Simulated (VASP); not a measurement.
Wanted: the native input for a VASP 6.6.1 run.

```yaml
Task: G0W0 quasiparticle levels
Functional: PBEsol
Potentials_or_basis: VASP PAW PBE potentials, release 64 (B_GW, As_GW)
Cutoff: 500 eV
k_mesh: 4 × 4 × 4
Occupations: gaussian, width 0.01 eV
Spin: no spin polarisation
Dipole_correction: no
GW_scheme: G0W0
GW_iterations: 1
Cutoff_of_the_response_function: 100
Frequency_points: 48
Empty_bands: 60
Further_INCAR_settings: ALGO = EVGW0; EDIFF = 1e-08; NBANDS = 64
```

BAs (gw):

```
B As
1.0
     0.01574    2.37577    2.36003
     2.37577    0.01574    2.36003
     2.39151    2.39151    0.00000
B As
1 1
Direct
  0.00067 0.00067 0.99933
  0.24933 0.24933 0.25067
```

These files were run (other wordings do the same):

POSCAR

```
BAs
1.0
    0.0157391918      2.3757699106      2.3600307187
    2.3757699106      0.0157391918      2.3600307187
    2.3915091024      2.3915091024      0.0000000000
B As
1 1
Direct
    0.0006691462      0.0006691462     -0.0006691462
    0.2493308538      0.2493308538      0.2506691462
```

INCAR.step1

```
SYSTEM = BAs
PREC = Accurate ; ENCUT = 500
EDIFF = 1E-8 ; ISMEAR = 0
SIGMA = 0.01 ; LREAL = .False.
LASPH = .True. ; NELM = 80
ALGO = Normal ; LWAVE = .True.
LCHARG = .False. ; GGA = PS
```

INCAR.step2

```
SYSTEM = BAs
PREC = Accurate ; ENCUT = 500
EDIFF = 1E-8 ; ISMEAR = 0
SIGMA = 0.01 ; LREAL = .False.
LASPH = .True. ; NELM = 1
ALGO = Exact ; LWAVE = .True.
LCHARG = .False. ; GGA = PS
NBANDS = 64 ; LOPTICS = .True.
ISTART = 1
```

INCAR.step3

```
SYSTEM = BAs
PREC = Accurate ; ENCUT = 500
EDIFF = 1E-8 ; ISMEAR = 0
SIGMA = 0.01 ; LREAL = .False.
LASPH = .True. ; ALGO = EVGW0
LWAVE = .False. ; LCHARG = .False.
GGA = PS ; NELMGW = 1
NBANDS = 64 ; ENCUTGW = 100.0
NOMEGA = 48 ; PRECFOCK = Fast
ISTART = 1 ; NBANDSGW = 12
```

KPOINTS

```
regular mesh
0
Gamma
  4 4 4
  0 0 0
```

Potentials or basis: VASP PAW PBE potentials, release 64 (B_GW, As_GW).

Run with:

```console
$ cat potpaw_PBE.64/B_GW/POTCAR potpaw_PBE.64/As_GW/POTCAR > POTCAR
$ cp INCAR.step1 INCAR
$ mpirun -np 1 vasp_std > vasp.out
$ cp INCAR.step2 INCAR
$ mpirun -np 1 vasp_std > vasp.out
$ cp INCAR.step3 INCAR
$ mpirun -np 1 vasp_std > vasp.out
```

It gave:

```json
{"Band gap on the k mesh, mean-field level": "1.04 eV, indirect (least direct gap 3.13 eV)", "Quasiparticle gap": "1.57 eV", "Least direct quasiparticle gap": "3.91 eV"}
```

Caveat: the k points lie up to 0.58 Å⁻¹ apart; bands, screening cutoff and mesh are small and nothing is extrapolated, so the quasiparticle values aren't converged.

Wall time 56 s on 1 thread of Intel(R) Xeon(R) Platinum 8124M CPU @ 3.00GHz (Skylake/Cascade Lake), on a shared host, peak memory 0.33 GiB.
